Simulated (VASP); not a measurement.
# Cu2Ni (Fm-3m) in VASP: a series of runs

Cu2Ni is run at these levels: PBEsol, PBEsol+D3(BJ); tasks: single point.

Program: VASP 6.6.1. These are calculated values, not measurements. Logs are shortened: lines on timing, memory, paths and dates and some standing lists are left out, and cuts for length are marked.

### 1 The cell of the first run

It takes space group Fm-3m (No. 225, cubic). The conventional cell has a = 5.231 Å, b = 5.231 Å, c = 5.231 Å, α = 90.00°, β = 90.00°, γ = 90.00°. Ni (site symmetry m-3m) has 8 Cu at 2.27 Å within 3.0 Å. Within 3.0 Å of Cu (site symmetry -43m) lie 4 Ni at 2.27 Å and 6 Cu at 2.62 Å.

### 2 Single point, PBEsol

INCAR reads:

```
ALGO     = Normal         # electronic algorithm
EDIFF    = 1E-6           # SCF threshold, eV
ENCUT    = 600            # plane-wave cutoff, eV
GGA      = PS             # functional
GGA_COMPAT= F            
ISIF     = 2              # what is computed and relaxed
ISMEAR   = -1             # smearing method
LASPH    = T              # aspherical terms in the spheres
LCHARG   = F              # write CHGCAR
LREAL    = F              # projectors in reciprocal space
LWAVE    = F              # write WAVECAR
NBANDS   = 23             # bands
NELM     = 120            # most SCF steps
PREC     = Accurate       # precision mode
SIGMA    = 0.1            # smearing width, eV
```

KPOINTS reads:

```
k-points
0
Gamma
  6 6 6
```

POSCAR reads:

```
Cu2Ni
1.0
    0.0000000000      2.6155270000      2.6155270000
    2.6155270000      0.0000000000      2.6155270000
    2.6155270000      2.6155270000      0.0000000000
Ni Cu
1 2
Direct
    0.0000000000      0.0000000000      0.0000000000
    0.2500000000      0.2500000000      0.2500000000
    0.7500000000      0.7500000000      0.7500000000
```

Potentials or basis: VASP PAW PBE potentials, release 64 (Ni, Cu).

The run is started by

```
cat potpaw_PBE.64/Ni/POTCAR potpaw_PBE.64/Cu/POTCAR > POTCAR
mpirun -np 1 vasp_std > vasp.out
```

OUTCAR:

```text
EDIFF = 1E-6
   ENCUT = 600
   GGA = PS
   ISIF = 2
   ISMEAR = -1
   LASPH = T
   LREAL = F
   NELM = 120
   PREC = Accurate

 ion  position               nearest neighbor table
   1  0.000  0.000  0.000-   3 2.27   3 2.27   3 2.27   2 2.27   3 2.27   2 2.27   2 2.27   2 2.27

   2  0.250  0.250  0.250-   1 2.27   1 2.27   1 2.27   1 2.27   3 2.62   3 2.62   3 2.62   3 2.62
                             3 2.62   3 2.62
   3  0.750  0.750  0.750-   1 2.27   1 2.27   1 2.27   1 2.27   2 2.62   2 2.62   2 2.62   2 2.62
                             2 2.62   2 2.62

  LATTYP: Found a face centered cubic cell.
 ALAT       =     5.2310540000

  Lattice vectors:

 A1 = (   0.0000000000,   2.6155270000,   2.6155270000)
 A2 = (   2.6155270000,   0.0000000000,   2.6155270000)
 A3 = (   2.6155270000,   2.6155270000,   0.0000000000)

Analysis of symmetry for initial positions (statically):
=====================================================================
 Subroutine PRICEL returns:
 Original cell was already a primitive cell.

 Routine SETGRP: Setting up the symmetry group for a
 face centered cubic supercell.

 Subroutine GETGRP returns: Found 48 space group operations
 (whereof 48 operations were pure point group operations)
 out of a pool of 48 trial point group operations.

The static configuration has the point symmetry O_h .

Analysis of symmetry for dynamics (positions and initial velocities):
=====================================================================
 Subroutine PRICEL returns:
 Original cell was already a primitive cell.

 Routine SETGRP: Setting up the symmetry group for a
 face centered cubic supercell.

 Subroutine GETGRP returns: Found 48 space group operations
 (whereof 48 operations were pure point group operations)
 out of a pool of 48 trial point group operations.

The dynamic configuration has the point symmetry O_h .

 Subroutine INISYM returns: Found 48 space group operations
 (whereof 48 operations are pure point group operations),
 and found     1 'primitive' translations

----------------------------------------------------------------------------------------

                                     Primitive cell

  volume of cell :      35.7855

  direct lattice vectors                    reciprocal lattice vectors
     0.000000000  2.615527000  2.615527000    -0.191166063  0.191166063  0.191166063
     2.615527000  0.000000000  2.615527000     0.191166063 -0.191166063  0.191166063
     2.615527000  2.615527000  0.000000000     0.191166063  0.191166063 -0.191166063

  length of vectors
     3.698913756  3.698913756  3.698913756     0.331109334  0.331109334  0.331109334

  position of ions in fractional coordinates (direct lattice)
     0.000000000  0.000000000  0.000000000
     0.250000000  0.250000000  0.250000000
     0.750000000  0.750000000  0.750000000

  ion indices of the primitive-cell ions
   primitive index   ion index
                 1           1
                 2           2
                 3           3

----------------------------------------------------------------------------------------

 KPOINTS: k-points

Automatic generation of k-mesh.
 Grid dimensions read from file:
 generate k-points for:    6    6    6

 Generating k-lattice:

  Cartesian coordinates                     Fractional coordinates (reciprocal lattice)
    -0.031861011  0.031861011  0.031861011     0.166666667  0.000000000  0.000000000
     0.031861011 -0.031861011  0.031861011     0.000000000  0.166666667  0.000000000
     0.031861011  0.031861011 -0.031861011     0.000000000  0.000000000  0.166666667

  Length of vectors
     0.055184889  0.055184889  0.055184889

  Shift w.r.t. Gamma in fractional coordinates (k-lattice)
     0.000000000  0.000000000  0.000000000

 Subroutine IBZKPT returns following result:
 ===========================================

 Found     16 irreducible k-points:

 Following reciprocal coordinates:
            Coordinates               Weight
  0.000000  0.000000  0.000000      1.000000
  0.166667  0.000000  0.000000      8.000000
  0.333333  0.000000  0.000000      8.000000
  0.500000  0.000000  0.000000      4.000000
  0.166667  0.166667  0.000000      6.000000
  0.333333  0.166667  0.000000     24.000000
[... 8 lines left out ...]
 -0.333333  0.333333  0.166667     24.000000
 -0.333333  0.500000  0.166667     12.000000
   k-points           NKPTS =     16   k-points in BZ     NKDIM =     16   number of bands    NBANDS=     23
   number of dos      NEDOS =    301   number of ions     NIONS =      3
   total plane-waves  NPLWV =  27000
   dimension x,y,z NGX =    30 NGY =   30 NGZ =   30
   dimension x,y,z NGXF=    60 NGYF=   60 NGZF=   60
   ions per type =               1   2
   NGX,Y,Z   is equivalent  to a cutoff of  13.48, 13.48, 13.48 a.u.
   NGXF,Y,Z  is equivalent  to a cutoff of  26.97, 26.97, 26.97 a.u.
 SYSTEM =  unknown system
   PREC   = accura    normal or accurate (medium, high low for compatibility)
   ISTART =      0    job   : 0-new  1-cont  2-samecut
   ICHARG =      2    charge: 1-file 2-atom 10-const
   ISPIN  =      1    spin polarized calculation?
   LNONCOLLINEAR =      F non collinear calculations
   LSORBIT =      F    spin-orbit coupling
   LASPH  =      T    aspherical Exc in radial PAW
   ENCUT  =  600.0 eV  44.10 Ry    6.64 a.u.   7.39  7.39  7.39*2*pi/ulx,y,z
   NELM   =    120;   NELMIN=  2; NELMDL= -5     # of ELM steps
   EDIFF  = 0.1E-05   stopping-criterion for ELM
   LREAL  =      F    real-space projection
   EDIFFG = 0.1E-04   stopping-criterion for IOM
   NSW    =      0    number of steps for IOM
   IBRION =     -1    ionic relax: 0-MD 1-quasi-New 2-CG
   NFREE  =      0    steps in history (QN), initial steepest desc. (CG)
   ISIF   =      2    stress and relaxation
   ISYM   =      2    0-nonsym 1-usesym 2-fastsym
   POTIM  = 0.5000    time-step for ionic-motion
   TEBEG  =    0.0;   TEEND  =   0.0 temperature during run
   PSTRESS=    0.0 pullay stress
   NELECT =      32.0000    total number of electrons
   NUPDOWN=      -1.0000    fix difference up-down
   EMIN   =  10.00;   EMAX   =-10.00  energy-range for DOS
   EFERMI =   0.00;   METHOD = LEGACY
   ISMEAR =    -1;   SIGMA  =   0.10  broadening in eV -4-tet -1-fermi 0-gaus
   EFERMI_NEDOS =   21; number of points for ismear=-14 and -15
   IALGO  =     38    algorithm
   IMIX   =      4    mixing-type and parameters
     AMIX     =   0.40;   BMIX     =  1.00
     AMIX_MAG =   1.60;   BMIX_MAG =  1.00
  volume/ion in A,a.u.               =      11.93        80.50
  Fermi-wavevector in a.u.,A,eV,Ry     =   1.577208  2.980491 33.845647  2.487585
  Thomas-Fermi vector in A             =   2.677925
   LORBIT       =      0    0 simple, 1 ext, 2 COOP (PROOUT), +10 PAW based schemes
   GGA     = PS    functional components
   LHFCALC =     F    Hartree Fock is set to
   AEXX    =    0.0000 exact exchange contribution
   IVDW    =     0    specifies the selected vdW correction
   LEPSILON=     F    determine dielectric tensor
   LRPA    =     F    only Hartree local field effects (RPA)
 non-spin polarized calculation
  energy-cutoff  :      600.00
  volume of cell :       35.79
 maximum number of plane-waves:      1243
 NGX is ok and might be reduce to    30

 number of electron      31.9999978 magnetization

 Free energy of the ion-electron system (eV)
  ---------------------------------------------------
  ext. energy  EPLUGINS =         0.00000000
  ---------------------------------------------------
  free energy    TOTEN  =       -13.14777977 eV

  energy without entropy =      -13.10115365  energy(sigma->0) =      -13.12446671

 E-fermi :   7.3234     XC(G=0): -12.6922

 val. band max:        7.1722656316   @ k =   0.5000   0.5000   0.0000
 cond. band min:       7.3234961231   @ k =  -0.3333   0.3333   0.1667
 fundamental gap:      0.1512304915
 Fermi energy:         7.3233903407

 k-point     1 :       0.0000    0.0000    0.0000
  band No.  band energies     occupation
      1      -1.5048      2.00000
      2       2.8965      2.00000
      3       2.8965      2.00000
      4       3.5000      2.00000
      5       3.5000      2.00000
      6       3.5000      2.00000
[... 15 lines left out ...]
     22      17.7453      0.00000
     23      19.6224      0.00000

 k-point     2 :       0.1667    0.0000    0.0000
  band No.  band energies     occupation
      1      -1.0284      2.00000
      2       3.0227      2.00000
      3       3.0227      2.00000
      4       3.4040      2.00000
      5       3.5803      2.00000
      6       3.5803      2.00000
[... 15 lines left out ...]
     22      18.4071      0.00000
     23      19.2899      0.00000

 k-point     3 :       0.3333    0.0000    0.0000
  band No.  band energies     occupation
      1       0.3087      2.00000
      2       3.3033      2.00000
      3       3.3646      2.00000
      4       3.3646      2.00000
      5       3.7362      2.00000
      6       3.7362      2.00000
[... 15 lines left out ...]
     22      17.5758      0.00000
     23      18.7717      0.00000

 k-point     4 :       0.5000    0.0000    0.0000
  band No.  band energies     occupation
      1       1.7630      2.00000
      2       2.7372      2.00000
      3       3.6298      2.00000
      4       3.6298      2.00000
      5       3.8377      2.00000
      6       3.8377      2.00000
[... 15 lines left out ...]
     22      17.3844      0.00000
     23      18.5930      0.00000

 k-point     5 :       0.1667    0.1667    0.0000
  band No.  band energies     occupation
      1      -0.8722      2.00000
      2       3.0125      2.00000
      3       3.0662      2.00000
      4       3.3569      2.00000
      5       3.6038      2.00000
      6       3.6038      2.00000
[... 226 lines left out ...]
 k-point    14 :       0.5000    0.3333    0.1667
  band No.  band energies     occupation
      1       1.3224      2.00000
      2       2.9801      2.00000
      3       3.2460      2.00000
      4       3.3683      2.00000
      5       3.7337      2.00000
      6       3.9158      2.00000
[... 15 lines left out ...]
     22      19.3028      0.00000
     23      23.8773      0.00000

 k-point    15 :      -0.3333    0.3333    0.1667
  band No.  band energies     occupation
      1       2.4079      2.00000
      2       2.6857      2.00000
      3       3.1730      2.00000
      4       3.2512      2.00000
      5       3.9051      2.00000
      6       4.1470      2.00000
[... 15 lines left out ...]
     22      21.0149      0.00000
     23      21.6546      0.00000

 k-point    16 :      -0.3333    0.5000    0.1667
  band No.  band energies     occupation
      1       2.6475      2.00000
      2       2.7768      2.00000
      3       2.7978      2.00000
      4       3.2586      2.00000
      5       3.7851      2.00000
      6       3.9647      2.00000
[... 15 lines left out ...]
     22      21.5302      0.00000
     23      22.4152      0.00000

------------------------ aborting loop because EDIFF is reached ----------------------------------------

  FORCE on cell =-STRESS in cart. coord.  units (eV):
  Direction    XX          YY          ZZ          XY          YZ          ZX
  --------------------------------------------------------------------------------------
  -------------------------------------------------------------------------------------
  Total        3.5717480      3.5717480      3.5717480     -0.0000000      0.0000000      0.0000000
  in kB      159.9130010    159.9130010    159.9130010     -0.0000000      0.0000000      0.0000000
  external PRESSURE =     159.9130010 kB  Pullay stress =       0.0000000 kB

 VOLUME and BASIS-vectors are now :
 -----------------------------------------------------------------------------
  energy-cutoff  :      600.00
  volume of cell :       35.79
      direct lattice vectors                 reciprocal lattice vectors
     0.000000000  2.615527000  2.615527000    -0.191166063  0.191166063  0.191166063
     2.615527000  0.000000000  2.615527000     0.191166063 -0.191166063  0.191166063
     2.615527000  2.615527000  0.000000000     0.191166063  0.191166063 -0.191166063

 POSITION                                       TOTAL-FORCE (eV/Angst)
 -----------------------------------------------------------------------------------
      0.00000      0.00000      0.00000        -0.000000     -0.000000     -0.000000
      1.30776      1.30776      1.30776        -0.000000     -0.000000     -0.000000
      3.92329      3.92329      3.92329         0.000000      0.000000      0.000000
 -----------------------------------------------------------------------------------
    total drift:                                0.000000     -0.000000      0.000000

  FREE ENERGIE OF THE ION-ELECTRON SYSTEM (eV)
  ---------------------------------------------------
  free  energy   TOTEN  =       -13.1477797656 eV

  energy  without entropy=      -13.1011536503  energy(sigma->0) =      -13.12446671
```

Wall time 16 s (1 thread of Intel Xeon 8481C, shared host); peak memory 0.17 GiB.

What came out:

```
Free energy            : -13.1478 eV
Pressure               : 16.0 GPa
Band gap on the k mesh : zero (bands 16 and 17 overlap by 0.26 eV)
```

Levels at points of the mesh, in eV from the Fermi level:
```tsv
k point	band 13	band 14	band 15	band 16	band 17	band 18	band 19	band 20
(0.00, 0.00, 0.00)	-1.27	-1.27	-0.55	-0.55	8.75	8.75	8.75	10.42
(0.50, 0.00, 0.00)	-0.94	-0.94	-0.50	-0.50	0.16	6.74	6.74	9.37
(0.50, 0.50, 0.00)	-1.19	-0.41	-0.41	-0.15	0.35	1.55	1.55	6.92
```

Caveat: the cell stands under pressure; the PAW data sets were made with another functional, which shifts forces and pressure a little.

(Part 1 of 2 ends here.)

The gap in the log of VASP goes by the Fermi energy; the results here count the filled bands.